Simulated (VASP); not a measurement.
# GaCuSe2 (I-42d) in VASP: single point with PBEsol

Aim: the single point of GaCuSe2 with PBEsol.

Everything below comes from runs of VASP 6.6.1. Logs are shortened: lines on timing, memory, paths and dates and some standing lists are left out, and cuts for length are marked.

### 1 The cell of the first run

The structure is tetragonal, space group I-42d (No. 122). Conventional cell: a = 5.729 Å, b = 5.729 Å, c = 11.242 Å, α = 90.00°, β = 90.00°, γ = 90.00°. Ga (site symmetry -4) has 4 Se at 2.46 Å within 3.3 Å. Cu (site symmetry -4) has 4 Se at 2.47 Å within 3.3 Å. Se (site symmetry 2) has 2 Ga at 2.46 Å and 2 Cu at 2.47 Å within 3.3 Å.

### 2 Single point, PBEsol

INCAR

```
SYSTEM = GaCuSe2
  PREC = Accurate
  ENCUT = 600
  EDIFF = 1E-6
  ISMEAR = 0
  SIGMA = 0.01
  LREAL = .False.
  LASPH = .True.
  NELM = 120
  ALGO = Normal
  ISIF = 2
  LWAVE = .False.
  LCHARG = .False.
  GGA = PS
  NBANDS = 46
  GGA_COMPAT = .False.
```

KPOINTS

```
Automatic mesh
0
Gamma
  6 6 6
  0 0 0
```

POSCAR

```
GaCuSe2
1.0
   -2.8646532052      2.8646532052      5.6211254900
    2.8646532052     -2.8646532052      5.6211254900
    2.8646532052      2.8646532052     -5.6211254900
Ga Cu Se
2 2 4
Direct
    0.5000000000      0.5000000000      0.0000000000
    0.2500000000      0.7500000000      0.5000000000
    0.0000000000      0.0000000000      0.0000000000
    0.7500000000      0.2500000000      0.5000000000
    0.3750000000      0.3756200000      0.5006200000
    0.6243800000      0.1250000000      0.9993800000
    0.8750000000      0.8743800000      0.4993800000
    0.1256200000      0.6250000000      0.0006200000
```

Potentials or basis: VASP PAW PBE potentials, release 64 (Ga_d, Cu, Se).

Launch:

```console
$ cat potpaw_PBE.64/Ga_d/POTCAR potpaw_PBE.64/Cu/POTCAR potpaw_PBE.64/Se/POTCAR > POTCAR
$ mpirun -np 1 vasp_std > vasp.out
```

OUTCAR:

```text
SYSTEM = GaCuSe2
   PREC = Accurate
   ENCUT = 600
   EDIFF = 1E-6
   ISMEAR = 0
   LREAL = .False.
   LASPH = .True.
   NELM = 120
   ISIF = 2
   GGA = PS

 ion  position               nearest neighbor table
   1  0.500  0.500  0.000-   7 2.46   5 2.46   8 2.46   6 2.46
   2  0.250  0.750  0.500-   6 2.46   5 2.46   8 2.46   7 2.46
   3  0.000  0.000  0.000-   5 2.47   6 2.47   8 2.47   7 2.47
   4  0.750  0.250  0.500-   8 2.47   5 2.47   7 2.47   6 2.47
   5  0.375  0.376  0.501-   1 2.46   2 2.46   4 2.47   3 2.47
   6  0.624  0.125  0.999-   2 2.46   1 2.46   4 2.47   3 2.47
   7  0.875  0.874  0.499-   1 2.46   2 2.46   3 2.47   4 2.47
   8  0.126  0.625  0.001-   1 2.46   2 2.46   3 2.47   4 2.47

  LATTYP: Found a body centered tetragonal cell.
 ALAT       =     5.7293064104
 C/A-ratio  =     1.9622359453

  Lattice vectors:

 A1 = (  -2.8646532052,   2.8646532052,   5.6211254900)
 A2 = (   2.8646532052,  -2.8646532052,   5.6211254900)
 A3 = (   2.8646532052,   2.8646532052,  -5.6211254900)

Analysis of symmetry for initial positions (statically):
=====================================================================
 Subroutine PRICEL returns:
 Original cell was already a primitive cell.

 Routine SETGRP: Setting up the symmetry group for a
 body centered tetragonal supercell.

 Subroutine GETGRP returns: Found  8 space group operations
 (whereof  4 operations were pure point group operations)
 out of a pool of 16 trial point group operations.

The static configuration has the point symmetry S_4 .
 The point group associated with its full space group is D_2d.

Analysis of symmetry for dynamics (positions and initial velocities):
=====================================================================
 Subroutine PRICEL returns:
 Original cell was already a primitive cell.

 Routine SETGRP: Setting up the symmetry group for a
 body centered tetragonal supercell.

 Subroutine GETGRP returns: Found  8 space group operations
 (whereof  4 operations were pure point group operations)
 out of a pool of 16 trial point group operations.

The dynamic configuration has the point symmetry S_4 .
 The point group associated with its full space group is D_2d.

 Subroutine INISYM returns: Found  8 space group operations
 (whereof  4 operations are pure point group operations),
 and found     1 'primitive' translations

[... 112 lines left out ...]
   ISIF   =      2    stress and relaxation
   ISYM   =      2    0-nonsym 1-usesym 2-fastsym
   POTIM  = 0.5000    time-step for ionic-motion
   TEBEG  =    0.0;   TEEND  =   0.0 temperature during run
   PSTRESS=    0.0 pullay stress
   NELECT =      72.0000    total number of electrons
   NUPDOWN=      -1.0000    fix difference up-down
   EMIN   =  10.00;   EMAX   =-10.00  energy-range for DOS
   EFERMI =   0.00;   METHOD = LEGACY
   ISMEAR =     0;   SIGMA  =   0.01  broadening in eV -4-tet -1-fermi 0-gaus
   EFERMI_NEDOS =   21; number of points for ismear=-14 and -15
   IALGO  =     38    algorithm
   IMIX   =      4    mixing-type and parameters
     AMIX     =   0.40;   BMIX     =  1.00
     AMIX_MAG =   1.60;   BMIX_MAG =  1.00
  volume/ion in A,a.u.               =      23.06       155.64
  Fermi-wavevector in a.u.,A,eV,Ry     =   1.196309  2.260695 19.472034  1.431154
  Thomas-Fermi vector in A             =   2.332252
   LORBIT       =      0    0 simple, 1 ext, 2 COOP (PROOUT), +10 PAW based schemes
   GGA     = PS    functional components
   LHFCALC =     F    Hartree Fock is set to
   AEXX    =    0.0000 exact exchange contribution
   IVDW    =     0    specifies the selected vdW correction
   LEPSILON=     F    determine dielectric tensor
   LRPA    =     F    only Hartree local field effects (RPA)
 non-spin polarized calculation
 Gauss-broadening in eV      SIGMA  =   0.01
  energy-cutoff  :      600.00
  volume of cell :      184.51
 maximum number of plane-waves:      6202
   NGX = 27   NGY = 27   NGZ = 27

 number of electron      71.9999983 magnetization

 Free energy of the ion-electron system (eV)
  ---------------------------------------------------
  ext. energy  EPLUGINS =         0.00000000
  ---------------------------------------------------
  free energy    TOTEN  =       -34.21501532 eV

  energy without entropy =      -34.21501531  energy(sigma->0) =      -34.21501531

 E-fermi :   3.2962     XC(G=0):  -9.5655

 val. band max:        3.2670663005   @ k =   0.0000   0.0000   0.0000
 cond. band min:       3.3254041195   @ k =   0.0000   0.0000   0.0000
 fundamental gap:      0.0583378190
 Fermi energy:         3.2962355384

 k-point     1 :       0.0000    0.0000    0.0000
  band No.  band energies     occupation
      1     -12.0582      2.00000
      2     -12.0574      2.00000
      3     -12.0574      2.00000
      4     -11.9295      2.00000
      5     -11.9168      2.00000
      6     -11.9168      2.00000
[... 1165 lines left out ...]
     45       8.3484      0.00000
     46       8.6603      0.00000

 [... further k-points ...]

------------------------ aborting loop because EDIFF is reached ----------------------------------------

  FORCE on cell =-STRESS in cart. coord.  units (eV):
  Direction    XX          YY          ZZ          XY          YZ          ZX
  --------------------------------------------------------------------------------------
  -------------------------------------------------------------------------------------
  Total       -4.6173655     -4.6173655     -4.3052107      0.0000000      0.0000000      0.0000000
  in kB      -40.0938214    -40.0938214    -37.3832984      0.0000000      0.0000000      0.0000000
  external PRESSURE =     -39.1903137 kB  Pullay stress =       0.0000000 kB

 VOLUME and BASIS-vectors are now :
 -----------------------------------------------------------------------------
  energy-cutoff  :      600.00
  volume of cell :      184.51
      direct lattice vectors                 reciprocal lattice vectors
    -2.864653205  2.864653205  5.621125490     0.000000000  0.174541197  0.088950158
     2.864653205 -2.864653205  5.621125490     0.174541197  0.000000000  0.088950158
     2.864653205  2.864653205 -5.621125490     0.174541197  0.174541197  0.000000000

 POSITION                                       TOTAL-FORCE (eV/Angst)
 -----------------------------------------------------------------------------------
      0.00000      0.00000      5.62113        -0.000000     -0.000000     -0.000000
      2.86465     -0.00000      2.81056        -0.000000      0.000000      0.000000
      0.00000      0.00000      0.00000        -0.000000      0.000000      0.000000
     -0.00000      2.86465      2.81056        -0.000000     -0.000000      0.000000
      1.43588      1.43233      1.40528        -0.305290     -0.000000     -0.000000
      1.43233      4.29343     -1.40528        -0.000000      0.305290      0.000000
      1.42877      1.43233      7.02641         0.305290      0.000000      0.000000
      1.43233     -1.42877      4.21584        -0.000000     -0.305290     -0.000000
 -----------------------------------------------------------------------------------
    total drift:                               -0.000000     -0.000000     -0.000000

  FREE ENERGIE OF THE ION-ELECTRON SYSTEM (eV)
  ---------------------------------------------------
  free  energy   TOTEN  =       -34.2150153193 eV

  energy  without entropy=      -34.2150153087  energy(sigma->0) =      -34.21501531
```

Wall time 11 min (1 thread of Intel Xeon 8481C, shared host); peak memory 0.61 GiB.

What came out:

```yaml
Free_energy: -34.2150 eV
Pressure: -3.9 GPa
Largest_force: 0.305 eV/Å
Band_gap_on_the_k_mesh: 0.06 eV
```

Forces in eV/Å, atoms in the order of the input:
```
Ga   0.000  0.000  0.000
Ga   0.000  0.000  0.000
Cu   0.000  0.000  0.000
Cu   0.000  0.000  0.000
Se  -0.305  0.000  0.000
Se   0.000  0.305  0.000
Se   0.305  0.000  0.000
Se   0.000 -0.305  0.000
```

Caveat: the cell stands under tension; semilocal functionals underestimate gaps, and a narrow one can read as zero; the PAW data sets were made with another functional, which shifts forces and pressure a little.
